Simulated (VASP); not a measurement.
Crystal: TeW.

```
CELL_PARAMETERS angstrom
0.00000 2.83202 2.83202
2.83202 0.00000 2.83202
2.83202 2.83202 0.00000
ATOMIC_POSITIONS crystal
W 0.00000 0.00000 0.00000
Te 0.50000 0.50000 0.50000
```

Base run:

- Program: VASP 6.6.1
- Functional: PBE
- Potentials or basis: VASP PAW PBE potentials, release 64 (W_sv, Te)
- Cutoff: 520 eV
- k mesh: 14 × 14 × 14
- Occupations: gaussian, width 0.1 eV
- Spin: collinear spin
- Starting moments: [1.26, -0.01] μB
- Fixed moment: 1.5 μB

Its results: pressure -2.5 GPa; site moments W +1.22; Te -0.03 μB.

Q: The run is repeated on the same cell with these changes: fixed moment from 1.5 μB to 1.25 μB; moments at the start from [1.26, -0.01] to [1.06, -0.01]. What comes out?

A: Pressure -3.0 GPa; site moments W +1.02; Te -0.03 μB.

Caveats: the total moment is fixed, so each spin has its own Fermi level and the state may be an excited one; the cell stands under tension (at least some runs).

Time and hardware: of two timed runs behind this (PBE single point; inputs of 2 atoms), the shorter took 98 s of wall time and the longer 1.7 min, on one MPI rank of AMD EPYC 9R45 (Zen 5). Launch command: `mpirun -np 1 vasp_std > vasp.out`. The hosts were shared with other jobs, which can slow a run.
